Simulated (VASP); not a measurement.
A run of VASP 6.6.1 is set up as follows.

Contents of INCAR:

```
ALGO = Normal
EDIFF = 1E-6
ENCUT = 520
GGA = PE
GGA_COMPAT = False
ISIF = 2
ISMEAR = 0
ISPIN = 2
IVDW = 12
LASPH = True
LCHARG = False
LMAXMIX = 4
LORBIT = 11
LREAL = False
LWAVE = False
MAGMOM = 0 0 0 0 0 0 0 0 0 0 0 0 0 0 0 0 0.32
NBANDS = 54
NELM = 200
PREC = Accurate
SIGMA = 0.05
```

File KPOINTS:

```
k-points
0
Gamma
  2 2 2
```

The input POSCAR:

```
CoSi16
1.0
    0.0000000000      5.4300000000      5.4300000000
    5.4300000000      0.0000000000      5.4300000000
    5.4300000000      5.4300000000      0.0000000000
Si Co
16 1
Direct
   -0.0115599448     -0.0127695212      0.0323988029
    0.1323153775      0.1314975138      0.1167245856
    0.0054924494      0.0058716390      0.4855941068
    0.1076370166      0.1082097606      0.6548882136
    0.0027420810      0.5046796501     -0.0113466851
    0.1281876611      0.6132132597      0.1277000000
    0.0065330571      0.4835396869      0.4965382136
    0.1232357274      0.6239677716      0.6179104972
    0.5055231123      0.0017153775     -0.0109424494
    0.6142861878      0.1266650092      0.1284296501
    0.4829026703      0.0064643646      0.4972553407
    0.6234934622      0.1233973297      0.6183428177
    0.5018149171      0.5002843462     -0.0062915285
    0.6281542357      0.6271096685      0.1152680479
    0.5018427256      0.5019583794      0.4893570902
    0.6232267035      0.6231909761      0.6231697974
    0.8385197974      0.8391420810      0.4672063536
```

Potentials or basis: VASP PAW PBE potentials, release 64 (Si, Co).

Run with:

```bash
$ cat potpaw_PBE.64/Si/POTCAR potpaw_PBE.64/Co/POTCAR > POTCAR
$ mpirun -np 1 vasp_std > vasp.out
```

(1) Estimate the dispersion energy per atom.

(2) Estimate the largest force.

## Answers

(1) -0.326 eV.

(2) 0.040 eV/Å.

Caveat: the k points lie up to 0.50 Å⁻¹ apart.

Cost: the PBE+D3(BJ) single point behind this (17 atoms in its input) needed 15 min (wall time) on one MPI rank of virtual AMD Turin. The host was shared with other jobs, which can slow a run.
